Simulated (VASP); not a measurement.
# BAs in VASP: single point with PBE+D4

Aim: the single point of BAs with PBE+D4.

All numbers are computed with VASP 6.6.1; they aren't measurements. Logs are shortened: lines on timing, memory, paths and dates and some standing lists are left out, and cuts for length are marked.

## (1) The cell of the first run

The cell holds a slab with vacuum, 8 atoms: a = 6.632 Å, b = 6.632 Å, c = 21.360 Å, α = 90.00°, β = 90.00°, γ = 120.00°.

## (2) Single point, PBE+D4

INCAR

```
SYSTEM = BAs
ALGO     = Normal         ! electronic algorithm
DIPOL    = 0.5 0.5 0.655
EDIFF    = 1E-6           ! SCF threshold, eV
ENCUT    = 420            ! plane-wave cutoff, eV
GGA      = PE             ! functional
GGA_COMPAT= .False.      
IDIPOL   = 3            
ISIF     = 2              ! what is computed and relaxed
ISMEAR   = 0              ! smearing method
IVDW     = 13             ! dispersion correction
LASPH    = .True.         ! aspherical terms in the spheres
LCHARG   = .True.         ! write CHGCAR
LDIPOL   = .True.       
LELF     = .True.         ! ELF
LREAL    = .False.        ! projectors in reciprocal space
LVACPOTAV= .True.       
LVHAR    = .True.       
LWAVE    = .False.        ! write WAVECAR
NBANDS   = 26             ! bands
NELM     = 120            ! most SCF steps
NELMDL   = -8           
PREC     = Accurate       ! precision mode
SIGMA    = 0.04           ! smearing width, eV
```

KPOINTS

```
k-points
0
Gamma
  6 6 1
  0 0 0
```

POSCAR

```
BAs
1.0
    0.0000000292      6.6322855183      0.0000000000
   -5.7437277586     -3.3161427338      0.0000000000
    0.0000000000      0.0000000000     21.3600000000
B As
4 4
Direct
    0.1666666667      0.3333333333      0.6552802005
    0.1666600233      0.8331641786      0.6552779173
    0.6666093748      0.3332235025      0.6555496693
    0.6664980921      0.8331707912      0.6552787144
    0.3334147442      0.1662886302      0.6542504554
    0.3332739131      0.6665535124      0.6545243421
    0.8335410736      0.1669644651      0.6542250190
    0.8328705660      0.6664186100      0.6542222567
```

Potentials or basis: VASP PAW PBE potentials, release 64 (B, As).

The run is started by

```
> cat potpaw_PBE.64/B/POTCAR potpaw_PBE.64/As/POTCAR > POTCAR
> mpirun -np 1 vasp_std > vasp.out
```

OUTCAR:

```text
SYSTEM = BAs
   EDIFF = 1E-6
   ENCUT = 420
   GGA = PE
   ISIF = 2
   ISMEAR = 0
   IVDW = 13
   LASPH = .True.
   LREAL = .False.
   NELM = 120
   NELMDL = -8
   PREC = Accurate

 ion  position               nearest neighbor table
   1  0.167  0.333  0.655-   7 1.91   6 1.91   5 1.92
   2  0.167  0.833  0.655-   5 1.91   6 1.91   8 1.92
   3  0.667  0.333  0.656-   7 1.91   5 1.91   8 1.91
   4  0.666  0.833  0.655-   8 1.91   6 1.91   7 1.92
   5  0.333  0.166  0.654-   2 1.91   3 1.91   1 1.92
   6  0.333  0.667  0.655-   1 1.91   4 1.91   2 1.91
   7  0.834  0.167  0.654-   1 1.91   3 1.91   4 1.92
   8  0.833  0.666  0.654-   4 1.91   3 1.91   2 1.92

  LATTYP: Found a hexagonal cell.
 ALAT       =     6.6322855183
 C/A-ratio  =     3.2206092366

  Lattice vectors:

 A1 = (   0.0000000292,   6.6322855183,   0.0000000000)
 A2 = (  -5.7437277586,  -3.3161427338,   0.0000000000)
 A3 = (   0.0000000000,   0.0000000000,  21.3600000000)

Analysis of symmetry for initial positions (statically):
=====================================================================
 Subroutine PRICEL returns:
 Original cell was already a primitive cell.

 Routine SETGRP: Setting up the symmetry group for a
 hexagonal supercell.

 Subroutine GETGRP returns: Found  1 space group operations
 (whereof  1 operations were pure point group operations)
 out of a pool of 24 trial point group operations.

The static configuration has the point symmetry C_1 .

Analysis of symmetry for dynamics (positions and initial velocities):
=====================================================================
 Subroutine PRICEL returns:
 Original cell was already a primitive cell.

 Routine SETGRP: Setting up the symmetry group for a
 hexagonal supercell.

 Subroutine GETGRP returns: Found  1 space group operations
 (whereof  1 operations were pure point group operations)
 out of a pool of 24 trial point group operations.

The dynamic configuration has the point symmetry C_1 .

 Subroutine INISYM returns: Found  1 space group operations
 (whereof  1 operations are pure point group operations),
 and found     1 'primitive' translations

----------------------------------------------------------------------------------------

                                     Primitive cell

  volume of cell :     813.6887

  direct lattice vectors                    reciprocal lattice vectors
     0.000000029  6.632285518  0.000000000    -0.087051479  0.150777586  0.000000000
    -5.743727759 -3.316142734  0.000000000    -0.174102960  0.000000001  0.000000000
     0.000000000  0.000000000 21.360000000     0.000000000  0.000000000  0.046816479

  length of vectors
     6.632285518  6.632285518 21.360000000     0.174102960  0.174102960  0.046816479

  position of ions in fractional coordinates (direct lattice)
     0.166666667  0.333333333  0.655280201
     0.166660023  0.833164179  0.655277917
     0.666609375  0.333223502  0.655549669
     0.666498092  0.833170791  0.655278714
     0.333414744  0.166288630  0.654250455
     0.333273913  0.666553512  0.654524342
     0.833541074  0.166964465  0.654225019
     0.832870566  0.666418610  0.654222257

  ion indices of the primitive-cell ions
   primitive index   ion index
                 1           1
                 2           2
                 3           3
                 4           4
                 5           5
                 6           6
                 7           7
                 8           8

----------------------------------------------------------------------------------------

 KPOINTS: k-points

Automatic generation of k-mesh.
 Grid dimensions read from file:
 generate k-points for:    6    6    1

 Generating k-lattice:

  Cartesian coordinates                     Fractional coordinates (reciprocal lattice)
    -0.014508580  0.025129598  0.000000000     0.166666667  0.000000000  0.000000000
    -0.029017160  0.000000000  0.000000000    -0.000000000  0.166666667  0.000000000
     0.000000000  0.000000000  0.046816479     0.000000000  0.000000000  1.000000000

  Length of vectors
     0.029017160  0.029017160  0.046816479

  Shift w.r.t. Gamma in fractional coordinates (k-lattice)
     0.000000000  0.000000000  0.000000000

 Subroutine IBZKPT returns following result:
 ===========================================

 Found     20 irreducible k-points:

 Following reciprocal coordinates:
            Coordinates               Weight
  0.000000  0.000000  0.000000      1.000000
  0.166667  0.000000  0.000000      2.000000
 -0.000000  0.166667  0.000000      2.000000
 -0.166667  0.166667  0.000000      2.000000
  0.333333  0.000000  0.000000      2.000000
  0.000000  0.333333  0.000000      2.000000
[... 12 lines left out ...]
  0.500000 -0.166667  0.000000      2.000000
  0.333333  0.333333  0.000000      2.000000
   k-points           NKPTS =     20   k-points in BZ     NKDIM =     20   number of bands    NBANDS=     26
   number of dos      NEDOS =    301   number of ions     NIONS =      8
   total plane-waves  NPLWV = 331776
   dimension x,y,z NGX =    48 NGY =   48 NGZ =  144
   dimension x,y,z NGXF=    96 NGYF=   96 NGZF=  288
   ions per type =               4   4
   NGX,Y,Z   is equivalent  to a cutoff of  12.03, 12.03, 11.21 a.u.
   NGXF,Y,Z  is equivalent  to a cutoff of  24.06, 24.06, 22.42 a.u.
 SYSTEM =  BAs
   PREC   = accura    normal or accurate (medium, high low for compatibility)
   ISTART =      0    job   : 0-new  1-cont  2-samecut
   ICHARG =      2    charge: 1-file 2-atom 10-const
   ISPIN  =      1    spin polarized calculation?
   LNONCOLLINEAR =      F non collinear calculations
   LSORBIT =      F    spin-orbit coupling
   LASPH  =      T    aspherical Exc in radial PAW
   ENCUT  =  420.0 eV  30.87 Ry    5.56 a.u.  11.08 11.08 35.69*2*pi/ulx,y,z
   NELM   =    120;   NELMIN=  2; NELMDL= -8     # of ELM steps
   EDIFF  = 0.1E-05   stopping-criterion for ELM
   LREAL  =      F    real-space projection
   EDIFFG = 0.1E-04   stopping-criterion for IOM
   NSW    =      0    number of steps for IOM
   IBRION =     -1    ionic relax: 0-MD 1-quasi-New 2-CG
   NFREE  =      0    steps in history (QN), initial steepest desc. (CG)
   ISIF   =      2    stress and relaxation
   ISYM   =      2    0-nonsym 1-usesym 2-fastsym
   POTIM  = 0.5000    time-step for ionic-motion
   TEBEG  =    0.0;   TEEND  =   0.0 temperature during run
   PSTRESS=    0.0 pullay stress
   NELECT =      32.0000    total number of electrons
   NUPDOWN=      -1.0000    fix difference up-down
   EMIN   =  10.00;   EMAX   =-10.00  energy-range for DOS
   EFERMI =   0.00;   METHOD = LEGACY
   ISMEAR =     0;   SIGMA  =   0.04  broadening in eV -4-tet -1-fermi 0-gaus
   EFERMI_NEDOS =   21; number of points for ismear=-14 and -15
   IALGO  =     38    algorithm
   IMIX   =      4    mixing-type and parameters
     AMIX     =   0.40;   BMIX     =  1.00
     AMIX_MAG =   1.60;   BMIX_MAG =  1.00
  volume/ion in A,a.u.               =     101.71       686.38
  Fermi-wavevector in a.u.,A,eV,Ry     =   0.556722  1.052053  4.216988  0.309940
  Thomas-Fermi vector in A             =   1.591011
   LORBIT       =      0    0 simple, 1 ext, 2 COOP (PROOUT), +10 PAW based schemes
   GGA     = PE    functional components
   LHFCALC =     F    Hartree Fock is set to
   AEXX    =    0.0000 exact exchange contribution
   IVDW    =    13    specifies the selected vdW correction
   LEPSILON=     F    determine dielectric tensor
   LRPA    =     F    only Hartree local field effects (RPA)
 non-spin polarized calculation
 Gauss-broadening in eV      SIGMA  =   0.04
  energy-cutoff  :      420.00
  volume of cell :      813.69
 maximum number of plane-waves:     15923
 NGX is ok and might be reduce to    48
   NGX = 23   NGY = 23   NGZ = 71

 dipolmoment           0.000000      0.000000     -0.000002 electrons x Angstroem

 number of electron      32.0000006 magnetization

 dipolmoment           0.000000      0.000000      0.004560 electrons x Angstroem

 Free energy of the ion-electron system (eV)
  ---------------------------------------------------
  ext. energy  EPLUGINS =         0.00000000
  ---------------------------------------------------
  free energy    TOTEN  =       -42.36402829 eV

  energy without entropy =      -42.36402829  energy(sigma->0) =      -42.36402829

 E-fermi :  -3.1750     XC(G=0):  -2.0523

 val. band max:       -3.3910880713   @ k =   0.3333   0.3333   0.0000
 cond. band min:      -2.6878476673   @ k =   0.3333   0.3333   0.0000
 fundamental gap:      0.7032404040
 Fermi energy:        -3.1750297707

 k-point     1 :       0.0000    0.0000    0.0000
  band No.  band energies     occupation
      1     -17.5335      2.00000
      2     -14.9633      2.00000
      3     -14.9579      2.00000
      4     -14.9579      2.00000
      5     -11.8325      2.00000
      6     -11.8324      2.00000
[... 18 lines left out ...]
     25       1.1620      0.00000
     26       1.6359      0.00000

 k-point     2 :       0.1667    0.0000    0.0000
  band No.  band energies     occupation
      1     -17.4323      2.00000
      2     -15.3212      2.00000
      3     -15.0063      2.00000
      4     -15.0005      2.00000
      5     -11.6349      2.00000
      6     -11.6294      2.00000
[... 18 lines left out ...]
     25       1.2843      0.00000
     26       1.6208      0.00000

 k-point     3 :      -0.0000    0.1667    0.0000
  band No.  band energies     occupation
      1     -17.4323      2.00000
      2     -15.3212      2.00000
      3     -15.0063      2.00000
      4     -15.0005      2.00000
      5     -11.6349      2.00000
      6     -11.6294      2.00000
[... 18 lines left out ...]
     25       1.2844      0.00000
     26       1.6203      0.00000

 k-point     4 :      -0.1667    0.1667    0.0000
  band No.  band energies     occupation
      1     -17.4323      2.00000
      2     -15.3212      2.00000
      3     -15.0063      2.00000
      4     -15.0005      2.00000
      5     -11.6348      2.00000
      6     -11.6294      2.00000
[... 18 lines left out ...]
     25       1.2844      0.00000
     26       1.6203      0.00000
[... 380 lines left out ...]
      1     -16.8364      2.00000
      2     -16.2687      2.00000
      3     -15.7373      2.00000
      4     -14.6185      2.00000
      5     -11.3825      2.00000
      6     -10.0819      2.00000
[... 18 lines left out ...]
     25       1.9094      0.00000
     26       2.2219      0.00000

 k-point    19 :       0.5000   -0.1667    0.0000
  band No.  band energies     occupation
      1     -16.8364      2.00000
      2     -16.2687      2.00000
      3     -15.7373      2.00000
      4     -14.6185      2.00000
      5     -11.3825      2.00000
      6     -10.0819      2.00000
[... 18 lines left out ...]
     25       1.9094      0.00000
     26       2.2219      0.00000

 k-point    20 :       0.3333    0.3333    0.0000
  band No.  band energies     occupation
      1     -16.3618      2.00000
      2     -16.3611      2.00000
      3     -16.3549      2.00000
      4     -14.4167      2.00000
      5     -11.4306      2.00000
      6      -9.6508      2.00000
[... 18 lines left out ...]
     25       1.6816      0.00000
     26       1.6819      0.00000

------------------------ aborting loop because EDIFF is reached ----------------------------------------

  DFT-D4 for vdW energy calculation

  Edisp (eV):   -1.34079

  FORCE on cell =-STRESS in cart. coord.  units (eV):
  Direction    XX          YY          ZZ          XY          YZ          ZX
  --------------------------------------------------------------------------------------
  -------------------------------------------------------------------------------------
  Total       7.99354     7.99356    -0.02906     0.00007    -0.00004    -0.00003
  in kB      15.73951    15.73957    -0.05722     0.00014    -0.00007    -0.00005
  external pressure =       10.47 kB  Pullay stress =        0.00 kB

 VOLUME and BASIS-vectors are now :
 -----------------------------------------------------------------------------
  energy-cutoff  :      420.00
  volume of cell :      813.69
      direct lattice vectors                 reciprocal lattice vectors
     0.000000029  6.632285518  0.000000000    -0.087051479  0.150777586  0.000000000
    -5.743727759 -3.316142734  0.000000000    -0.174102960  0.000000001  0.000000000
     0.000000000  0.000000000 21.360000000     0.000000000  0.000000000  0.046816479

 POSITION                                       TOTAL-FORCE (eV/Angst)
 -----------------------------------------------------------------------------------
     -1.91458      0.00000     13.99679         0.026251      0.050855     -0.015963
     -4.78547     -1.65755     13.99674         0.031180     -0.047633     -0.015833
     -1.91395      3.31613     14.00254        -0.000262     -0.000222     -0.032606
     -4.78551      1.65749     13.99675        -0.057183     -0.003078     -0.015879
     -0.95512      1.65986     13.97479        -0.037109     -0.056727      0.020738
     -3.82850     -0.00002     13.98064        -0.000464      0.000024      0.017457
     -0.95900      4.97460     13.97425         0.067931     -0.003334      0.021027
     -3.82773      3.31390     13.97419        -0.030346      0.060115      0.021059
 -----------------------------------------------------------------------------------
    total drift:                               -0.000032      0.000008     -0.000064

  FREE ENERGIE OF THE ION-ELECTRON SYSTEM (eV)
  ---------------------------------------------------
  free  energy   TOTEN  =       -43.7048161624 eV

  energy  without entropy=      -43.7048161624  energy(sigma->0) =      -43.70481616

 vacuum level on the upper side and lower side of the slab         1.421         1.399
```

Run time: 16 min. Hardware: 1 thread of AMD EPYC 9755, shared host; peak memory 0.75 GiB.

What came out:

* Free energy: -43.7048 eV
* Largest force: 0.071 eV/Å
* Band gap on the k mesh: 0.70 eV
* Dispersion energy per atom: -0.168 eV

Forces in eV/Å, atoms in the order of the input:
```
B    0.026  0.051 -0.016
B    0.031 -0.048 -0.016
B    0.000  0.000 -0.033
B   -0.057 -0.003 -0.016
As  -0.037 -0.057  0.021
As   0.000  0.000  0.017
As   0.068 -0.003  0.021
As  -0.030  0.060  0.021
```

Caveat: semilocal functionals underestimate gaps, and a narrow one can read as zero.
